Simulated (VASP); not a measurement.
Set up this calculation in VASP 6.6.1, as the native input.

```yaml
Task: single point
Functional: PBE
Potentials_or_basis: VASP PAW PBE potentials, release 64 (Mg, S)
Cutoff: 600 eV
k_mesh: 8 × 8 × 8
Occupations: gaussian, width 0.05 eV
Spin: no spin polarisation
Dipole_correction: no
Further_INCAR_settings: ALGO = Normal; EDIFF = 1e-06; NBANDS = 11
```

The structure of MgS lies in POSCAR:

```
MgS
1.0
    0.0000000000      2.6666912500      2.5366087500
    2.6666912500      0.0000000000      2.5366087500
    2.6666912500      2.6666912500      0.0000000000
Mg S
1 1
Direct
    0.0000000000      0.0000000000      0.0000000000
    0.5000000000      0.5000000000      0.5000000000
```

This cell differs from its parent crystal: strain +0.025 along x and y, -0.025 along z.

One way to write it, as run:

INCAR

```
SYSTEM = MgS
PREC = Accurate
ENCUT = 600
EDIFF = 1E-6
ISMEAR = 0
SIGMA = 0.05
LREAL = .FALSE.
LASPH = .TRUE.
NELM = 120
ALGO = Normal
ISIF = 2
LWAVE = .FALSE.
LCHARG = .FALSE.
GGA = PE
NBANDS = 11
GGA_COMPAT = .FALSE.
```

KPOINTS

```
regular mesh
0
G
  8 8 8
  0 0 0
```

Potentials or basis: VASP PAW PBE potentials, release 64 (Mg, S).

Command:

```bash
$ cat potpaw_PBE.64/Mg/POTCAR potpaw_PBE.64/S/POTCAR > POTCAR
$ mpirun -np 1 vasp_std > vasp.out
```

It gave:

```
Pressure               : -0.5 GPa
Band gap on the k mesh : 2.52 eV (least direct gap 3.45 eV)
```

Caveat: the cell differs from its parent crystal (strain +0.025 along x and y, -0.025 along z).

It took 24 s on 1 thread of Intel Xeon 8259CL, on a shared host, peak memory 0.18 GiB.
